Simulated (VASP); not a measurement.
A run of VASP 6.6.1 is set up as follows.

INCAR

```
SYSTEM = MgO
  PREC = Accurate
  ENCUT = 520
  EDIFF = 1E-6
  ISMEAR = 0
  SIGMA = 0.02
  LREAL = .False.
  LASPH = .True.
  NELM = 120
  ALGO = Normal
  ISIF = 2
  LWAVE = .False.
  LCHARG = .True.
  LDIPOL = .True.
  IDIPOL = 3
  DIPOL = 0.5 0.5 0.500
  GGA = PE
  IVDW = 12
  LELF = .True.
  LVHAR = .True.
  LVACPOTAV = .True.
  NBANDS = 11
  GGA_COMPAT = .False.
  NELMDL = -8
```

File KPOINTS:

```
regular mesh
0
Gamma
  9 9 1
  0 0 0
```

File POSCAR:

```
MgO
1.0
    3.1300000000      0.0000000000      0.0000000000
   -1.5650000000      2.7106595138      0.0000000000
    0.0000000000      0.0000000000     28.0000000000
Mg O
1 1
Direct
    0.3333333333      0.6666666667      0.5153035714
    0.6666666667      0.3333333333      0.4846964286
```

Potentials or basis: VASP PAW PBE potentials, release 64 (Mg, O).

Command:

```console
$ cat potpaw_PBE.64/Mg/POTCAR potpaw_PBE.64/O/POTCAR > POTCAR
$ mpirun -np 1 vasp_std > vasp.out
```

What does it give for the band gap on the k mesh?

0.31 eV.

Predict the largest force.

3.761 eV/Å.

Predict the dispersion energy per atom.

-0.088 eV.

Forces in eV/Å, atoms in the order of the input:
```
Mg   0.000  0.000 -3.761
O    0.000  0.000  3.761
```

Caveat: semilocal functionals underestimate gaps, and a narrow one can read as zero.

Run time: the PBE+D3(BJ) single point behind this (2 atoms in its input) took 74 s on one MPI rank of Intel Xeon 8481C. The host was shared with other jobs.
